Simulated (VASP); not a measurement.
# ZnO (P6_3mc) in VASP: a series of runs

Runs on ZnO. Level: LDA. Tasks: elastic constants.

Everything below comes from runs of VASP 6.6.1. Logs are shortened: lines on timing, memory, paths and dates and some standing lists are left out, and cuts for length are marked.

**1. The cell of the first run**

Symmetry: P6_3mc, No. 186, hexagonal system. The conventional cell has a = 3.129 Å, b = 3.129 Å, c = 5.061 Å, α = 90.00°, β = 90.00°, γ = 120.00°. Within 2.5 Å of Zn (site symmetry 3m) lie 4 O at 1.91 Å. O (site symmetry 3m) has 4 Zn at 1.91 Å within 2.5 Å.

**2. Elastic constants, LDA**

Contents of INCAR:

```
PREC = Accurate ; ENCUT = 600
EDIFF = 1E-8 ; ISMEAR = 0
SIGMA = 0.01 ; LREAL = F
LASPH = T ; NELM = 80
ALGO = Normal ; ISIF = 3
LWAVE = F ; LCHARG = F
NBANDS = 26 ; IBRION = 6
NFREE = 2 ; POTIM = 0.015
NSW = 1
```

Contents of KPOINTS:

```
Automatic mesh
0
Gamma
  8 8 4
```

Contents of POSCAR:

```
ZnO
1.0
    3.1286947981      0.0000000000      0.0000000000
   -1.5643473990      2.7095291758      0.0000000000
    0.0000000000      0.0000000000      5.0606469820
Zn O
2 2
Direct
    0.3333333333      0.6666666667      0.5004239202
    0.6666666667      0.3333333333      0.0004239202
    0.6666666667      0.3333333333      0.3785860798
    0.3333333333      0.6666666667      0.8785860798
```

Potentials or basis: VASP PAW LDA potentials, release 64 (Zn, O).

Run with:

```console
> cat potpaw_LDA.64/Zn/POTCAR potpaw_LDA.64/O/POTCAR > POTCAR
> mpirun -np 1 vasp_std > vasp.out
```

OUTCAR:

```text
PREC = Accurate
   ENCUT = 600
   EDIFF = 1E-8
   ISMEAR = 0
   LREAL = F
   LASPH = T
   NELM = 80
   ISIF = 3
   IBRION = 6
   NFREE = 2
   POTIM = 0.015
   NSW = 1

 ion  position               nearest neighbor table
   1  0.333  0.667  0.500-   3 1.91   3 1.91   3 1.91   4 1.91
   2  0.667  0.333  0.000-   4 1.91   4 1.91   4 1.91   3 1.91
   3  0.667  0.333  0.379-   1 1.91   1 1.91   1 1.91   2 1.91
   4  0.333  0.667  0.879-   2 1.91   2 1.91   2 1.91   1 1.91

  LATTYP: Found a hexagonal cell.
 ALAT       =     3.1286947981
 C/A-ratio  =     1.6174946131

  Lattice vectors:

 A1 = (   3.1286947981,   0.0000000000,   0.0000000000)
 A2 = (  -1.5643473990,   2.7095291758,   0.0000000000)
 A3 = (   0.0000000000,   0.0000000000,   5.0606469820)

Analysis of symmetry for initial positions (statically):
=====================================================================
 Subroutine PRICEL returns:
 Original cell was already a primitive cell.

 Routine SETGRP: Setting up the symmetry group for a
 hexagonal supercell.

 Subroutine GETGRP returns: Found 12 space group operations
 (whereof  6 operations were pure point group operations)
 out of a pool of 24 trial point group operations.

The static configuration has the point symmetry C_3v.
 The point group associated with its full space group is C_6v.

Analysis of symmetry for dynamics (positions and initial velocities):
=====================================================================
 Subroutine PRICEL returns:
 Original cell was already a primitive cell.

 Routine SETGRP: Setting up the symmetry group for a
 hexagonal supercell.

 Subroutine GETGRP returns: Found 12 space group operations
 (whereof  6 operations were pure point group operations)
 out of a pool of 24 trial point group operations.

The dynamic configuration has the point symmetry C_3v.
[... 1056 lines left out ...]
     25      15.9813      0.00000
     26      16.1031      0.00000

 [... further k-points ...]

------------------------ aborting loop because EDIFF is reached ----------------------------------------

  FORCE on cell =-STRESS in cart. coord.  units (eV):
  Direction    XX          YY          ZZ          XY          YZ          ZX
  --------------------------------------------------------------------------------------
  -------------------------------------------------------------------------------------
  Total        2.9549779      2.9549779      3.2869739      0.0000000      0.0000000     -0.0000000
  in kB      110.3574707    110.3574707    122.7562923      0.0000000      0.0000000     -0.0000000
  external PRESSURE =     114.4904113 kB  Pullay stress =       0.0000000 kB
[... 19 lines left out ...]
  FREE ENERGIE OF THE ION-ELECTRON SYSTEM (eV)
  ---------------------------------------------------
  free  energy   TOTEN  =       -21.0629065420 eV

  energy  without entropy=      -21.0629065420  energy(sigma->0) =      -21.06290654

 INTERNAL STRAIN TENSORS FROM STRAINED CELLS
 ============================================

 INTERNAL STRAIN TENSOR FOR ION    1 for displacements in x,y,z  (eV/Angst):
          X           Y           Z          XY          YZ          ZX
  --------------------------------------------------------------------------------
  x    -0.00000     0.00000     0.00000   -11.03947    -0.00000    -7.09954
  y   -11.07028    11.09329     0.00000    -0.00008    -7.09608    -0.00006
  z    -7.22672    -7.22999    14.17090    -0.00047    -0.00770    -0.00000

 INTERNAL STRAIN TENSORS FROM DISPLACED ATOMS
 ============================================

 INTERNAL STRAIN TENSOR FOR ION    1 for displacements in x,y,z  (eV/Angst):
          X           Y           Z          XY          YZ          ZX
  --------------------------------------------------------------------------------
  x    -0.00000     0.00000    -0.00000   -11.03805    -0.00000    -7.09654
  y   -11.03805    11.03805    -0.00000     0.00000    -7.09654    -0.00000
  z    -7.20058    -7.20058    14.11136    -0.00000     0.00000     0.00000

 INTERNAL STRAIN TENSOR FOR ION    4 for displacements in x,y,z  (eV/Angst):
          X           Y           Z          XY          YZ          ZX
  --------------------------------------------------------------------------------
  x    -0.00000     0.00000    -0.00000   -12.01821     0.00000     7.10248
  y   -12.01821    12.01821    -0.00000     0.00000     7.10248     0.00000
  z     7.21547     7.21547   -14.09592     0.00000     0.00000    -0.00000

 Eigenvectors and eigenvalues of the dynamical matrix
 ----------------------------------------------------

   1 f  =   18.197587 THz   114.338813 2PiTHz  607.006176 cm-1    75.259140 meV
             X         Y         Z           dx          dy          dz
     -0.000000  1.806353  2.532469    -0.000000    0.000000   -0.129168
      1.564347  0.903176  0.002145     0.000000   -0.000000    0.129168
      1.564347  0.903176  1.915891     0.000000   -0.000000   -0.695209
     -0.000000  1.806353  4.446214    -0.000000    0.000000    0.695209
[... 71 lines left out ...]
  12 f/i=    0.007304 THz     0.045894 2PiTHz    0.243644 cm-1     0.030208 meV
             X         Y         Z           dx          dy          dz
     -0.000000  1.806353  2.532469    -0.000000   -0.000000   -0.633634
      1.564347  0.903176  0.002145    -0.000000   -0.000000   -0.633634
      1.564347  0.903176  1.915891    -0.000000   -0.000000   -0.313860
     -0.000000  1.806353  4.446214    -0.000000   -0.000000   -0.313860

--------------------------------------------------------------------------------------------------------

 ELASTIC MODULI CONTR FROM IONIC RELAXATION (kBar)
 Direction    XX          YY          ZZ          XY          YZ          ZX
 --------------------------------------------------------------------------------
 XX       -1285.6700    471.6521    796.3778     -0.0000      0.0000      0.0000
 YY         471.6521  -1285.6700    796.3778     -0.0000      0.0000     -0.0000
 ZZ         796.3778    796.3778  -1558.2400      0.0000     -0.0000     -0.0000
 XY          -0.0000     -0.0000      0.0000   -878.6610      0.0000      0.0000
 YZ           0.0000     -0.0000     -0.0000      0.0000   -366.2684     -0.0000
 ZX           0.0000     -0.0000     -0.0000      0.0000     -0.0000   -366.2684
 --------------------------------------------------------------------------------

 TOTAL ELASTIC MODULI (kBar)
 Direction    XX          YY          ZZ          XY          YZ          ZX
 --------------------------------------------------------------------------------
 XX        2421.4126   1830.4013   1700.4569      0.0000      0.0000      0.0000
 YY        1830.4013   2421.4126   1700.4569      0.0000      0.0000     -0.0000
 ZZ        1700.4569   1700.4569   2620.3108      0.0000     -0.0000     -0.0000
 XY           0.0000      0.0000      0.0000    295.5057      0.0000      0.0000
 YZ           0.0000     -0.0000     -0.0000      0.0000    282.7999      0.0000
 ZX           0.0000     -0.0000     -0.0000      0.0000      0.0000    282.7999
 --------------------------------------------------------------------------------
```

stdout:

```text
POSCAR found type information on POSCAR ZnO
 POSCAR found :  2 types and       4 ions
 scaLAPACK will be used
 LDA part: xc-table for (Slater(with rela. corr.)+CA(PZ))
 , standard interpolation
 POSCAR, INCAR and KPOINTS ok, starting setup
 FFT: planning ... GRIDC
 FFT: planning ... GRID_SOFT
 FFT: planning ... GRID
 WAVECAR not read
 entering main loop
 Found     4 degrees of freedom:
 Adding 6 more for cell shape distortion
 Finite differences POTIM= 0.01500 DOF=  10
 bond charge predicted
 Finite differences progress:
 bond charge predicted
 Finite differences progress:
 bond charge predicted
 Finite differences progress:
 bond charge predicted
 Finite differences progress:
 bond charge predicted
 Finite differences progress:
 bond charge predicted
 Finite differences progress:
 bond charge predicted
 Finite differences progress:
 bond charge predicted
 Finite differences progress:
 bond charge predicted
 Finite differences progress:
 bond charge predicted
 Finite differences progress:
 bond charge predicted
 Finite differences progress:
 bond charge predicted
 Finite differences progress:
 bond charge predicted
 Finite differences progress:
 bond charge predicted
 Finite differences progress:
 bond charge predicted
 Finite differences progress:
 bond charge predicted
 Finite differences progress:
 bond charge predicted
 Finite differences progress:
 bond charge predicted
 Finite differences progress:
 bond charge predicted
 Finite differences progress:
 bond charge predicted
 Finite differences progress:
```

It took 22 min on 1 thread of Intel Xeon Platinum 8488C (Sapphire Rapids), shared host; peak memory 0.34 GiB.

What came out:

```yaml
Voigt_bulk_modulus: 211 GPa
Highest_phonon_frequency_at_Γ_LO-TO_splitting_left_out: 607 cm⁻¹
```

Phonon frequencies in cm⁻¹ (negative: imaginary):
| q point | frequencies |
| --- | --- |
| (0.000, 0.000, 0.000) | 0 0 0 77 77 277 449 466 466 503 503 607 |

Elastic tensor in Voigt notation (GPa, in the Cartesian axes of the cell as first typed):
```
254 194 181   0   0   0
194 254 181   0   0   0
181 181 273   0   0   0
  0   0   0  28   0   0
  0   0   0   0  28   0
  0   0   0   0   0  30
```

Clamped-ion elastic tensor (GPa):
```
382 147 102   0   0   0
147 382 102   0   0   0
102 102 429   0   0   0
  0   0   0  65   0   0
  0   0   0   0  65   0
  0   0   0   0   0 117
```

Note on the elastic constants: the cell is under a pressure of 11.4 GPa, the mean of the first three numbers on OUTCAR's first "in kB" line. That line isn't among those quoted here. By convention, VASP's IBRION = 6 tables give the curvature of the energy in logarithmic strain, while the moduli and stability follow from the slopes of stress against strain. In a stressed cell the two differ by the pressure in the nine constants of the upper-left block (C11, C12, …, C33). So 11.4 GPa was added to those nine, and the others, such as C44, are unchanged. That makes C11 254 GPa in place of 242, and the Voigt bulk modulus 211 GPa in place of 199. The table in the OUTCAR excerpt is as VASP printed it.

Caveat: the cell is under stress, which shifts elastic constants.

[end of part 1 of 2]
